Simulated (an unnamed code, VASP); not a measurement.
One calculation of HgTe, two programs

```
Hg Te
1.0
     4.61238    0.00000    0.00000
    -2.30619    3.99444    0.00000
     0.00000    0.00000    9.85562
Hg Te
3 3
Cartesian
  0.8022 1.3895 0.0000
  -1.5040 2.6049 6.5704
  3.0079 0.0000 3.2852
  1.0680 1.8498 4.9278
  -1.2382 2.1447 1.6426
  2.4764 0.0000 8.2130
```

Alike in both runs: functional PBEsol; k mesh 3 × 3 × 2; occupations gaussian, width 0.02 eV; no spin polarisation.

The unnamed code relaxed the structure, and its values are those at the end. VASP's run is a single point on that final structure, the one shown.

```csv
,VASP,unnamed code
version,VASP 6.6.1,unnamed code
potentials or method,"VASP PAW PBE potentials, release 64 (Hg, Te)","scalar-relativistic, plane waves, PAW"
plane-wave cutoff (eV),520,420
valence electrons in the cell,54,108
```

VASP gave:

| Quantity | Value |
| --- | --- |
| gap on the k mesh at the Fermi level (eV) | 0.38 |
| least direct gap on the mesh (eV) | 0.43 |
| pressure (GPa) | 0.2 |
| rms of the force components (eV/Å) | 0.015 |

Which values does the unnamed code return?

gap on the k mesh at the Fermi level (eV): 0.40; least direct gap on the mesh (eV): 0.45; pressure (GPa): 0.0; rms of the force components (eV/Å): 0.000.

VASP's potentials were made for PBE, not for PBEsol. VASP's potentials hold 54 valence electrons a cell and the unnamed code's 108, so a difference there can come from the potentials and not from the codes.

The k mesh is coarse, so the values compare programs but aren't converged. Neither program's run includes spin-orbit coupling.

How long it took:

- unnamed code: 20 s of wall time on 1 thread of an Intel Xeon 6975P-C (Granite Rapids), started by `dft run input.yaml --threads 1 --pin off --max-ram 2560MiB --backend cpu --events-out ev --progress --plain --runs-dir out`.

Each time is that of a single run on a shared host, so it is rough. The unnamed code's time covers its whole relaxation, of 7 steps. The unnamed code was a development build.
